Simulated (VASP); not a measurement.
Crystal: Ta.

```xyz
1
Lattice="0.0000 2.1113 2.1113 2.1113 0.0000 2.1113 2.1113 2.1113 0.0000" Properties=species:S:1:pos:R:3 pbc="T T T"
Ta    0.0000    0.0000    0.0000
```

This isn't the form of Ta at room conditions, which is bcc.

Base run:

* Program: VASP 6.6.1
* Functional: PBE
* Potentials or basis: VASP PAW PBE potentials, release 64 (Ta_pv)
* Cutoff: 400 eV
* k mesh: 14 × 14 × 14
* Occupations: fermi-dirac, width 0.05 eV
* Spin: no spin polarisation

Its results: band gap on the k mesh zero (an odd number of electrons rules out a gap without spin polarisation); pressure 0.0 GPa.

Question: The run is repeated on the same cell with these changes: functional from PBE to LDA; potentials or basis from VASP PAW PBE potentials, release 64 (Ta_pv) to VASP PAW LDA potentials, release 64 (Ta_pv). What comes out?

Answer: Band gap on the k mesh zero (an odd number of electrons rules out a gap without spin polarisation); pressure -10.6 GPa.

Caveats: spin-orbit coupling is left out, which moves the levels of the heavy elements; the cell stands under tension (at least some runs).

Time and hardware: of two timed runs behind this, the shorter took 12 s of wall time and the longer 14 s, on one MPI rank of Intel Xeon 8481C. Launch command: `mpirun -np 1 vasp_std > vasp.out`. The hosts were shared with other jobs.
